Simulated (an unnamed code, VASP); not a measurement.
**One calculation of C, two programs**

```
C
1.0
     2.54776    0.00000    0.00000
    -1.27388    2.20642    0.00000
     0.00000    0.00000    7.83066
C
8
Direct
  0.00000 0.00000 0.09586
  0.00000 0.00000 0.59586
  0.00000 0.00000 0.40414
  0.00000 0.00000 0.90414
  0.33333 0.66667 0.15327
  0.66667 0.33333 0.65327
  0.33333 0.66667 0.34673
  0.66667 0.33333 0.84673
```

Change from the starting cell: mode 21 frozen in at +0.024 Å, strain +e along z and -e/2 along x and y -0.0467.

Alike in both runs: task single point; functional LDA; k mesh 12 × 12 × 4; occupations gaussian, width 0.05 eV; no spin polarisation.

|  | VASP | unnamed code |
| --- | --- | --- |
| version | VASP 6.6.1 | unnamed code |
| potentials or method | VASP PAW LDA potentials, release 64 (C), cutoff 520 eV | scalar-relativistic, plane waves, PAW |
| valence electrons in the cell | 32 | 32 |

VASP gave:

- gap on the k mesh at the Fermi level (eV): 3.23
- least direct gap on the mesh (eV): 4.49
- pressure (GPa): 4.2
- traceless stress, the component that is largest in VASP (GPa): 58.49
- rms of the force components (eV/Å): 0.728

Problem. Estimate the unnamed code's values.

Solution. gap on the k mesh at the Fermi level (eV): 3.24; least direct gap on the mesh (eV): 4.49; pressure (GPa): 2.5; traceless stress, the component that is largest in VASP (GPa): 58.37; rms of the force components (eV/Å): 0.737.

LDA's correlation is that of Perdew and Zunger in VASP and of Perdew and Wang (1992) in the unnamed code. Atom by atom the forces differ by 0.009 eV/Å (rms over components).

Cost of the runs:

- unnamed code: 4.3 s of wall time on 2 threads of an Arm Neoverse N1, started by `dft run input.yaml --threads 2 --pin off --max-ram 4096MiB --backend cpu --events-out ev --progress --plain --runs-dir out`.

Each run was timed once on a host shared with other jobs, which can slow it. A run may also have computed things that aren't shown. The unnamed code was a development build. These times show the scale of the cost.
